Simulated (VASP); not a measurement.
GeSe, 8 atoms in the cell. It takes space group Pnma (No. 62, orthorhombic). The conventional cell has a = 11.002 Å, b = 3.895 Å, c = 4.466 Å, α = 90.00°, β = 90.00°, γ = 90.00°. Within 3.5 Å of Se (site symmetry m) lie 6 Ge at 2.59 to 3.45 Å. Within 3.5 Å of Ge (site symmetry m) lie 6 Se at 2.59 to 3.45 Å and 2 Ge at 3.43 Å. 

* Program: VASP 6.6.1
* Task: single point
* Functional: RPBE
* Dispersion: D3(BJ)
* Potentials or basis: VASP PAW PBE potentials, release 64 (Se, Ge_d)
* Cutoff: 500 eV
* k mesh: 3 × 7 × 6
* Occupations: fermi-dirac, width 0.05 eV
* Spin: no spin polarisation
* Dipole correction: no
* Further INCAR settings: ALGO = Normal; EDIFF = 1e-06; NBANDS = 50

Potentials or basis: VASP PAW PBE potentials, release 64 (Se, Ge_d).

Launch:

```console
$ cat potpaw_PBE.64/Se/POTCAR potpaw_PBE.64/Ge_d/POTCAR > POTCAR
$ mpirun -np 1 vasp_std > vasp.out
```

Hardware: 1 thread of Oxide Virtual Turin-like Processor, with other jobs on the host.

How long does it take, and how much memory?

It took 5.5 min on 1 thread of Oxide Virtual Turin-like Processor, with other jobs on the host, peak memory 0.37 GiB. Counts: scf iterations 14, k points 32.
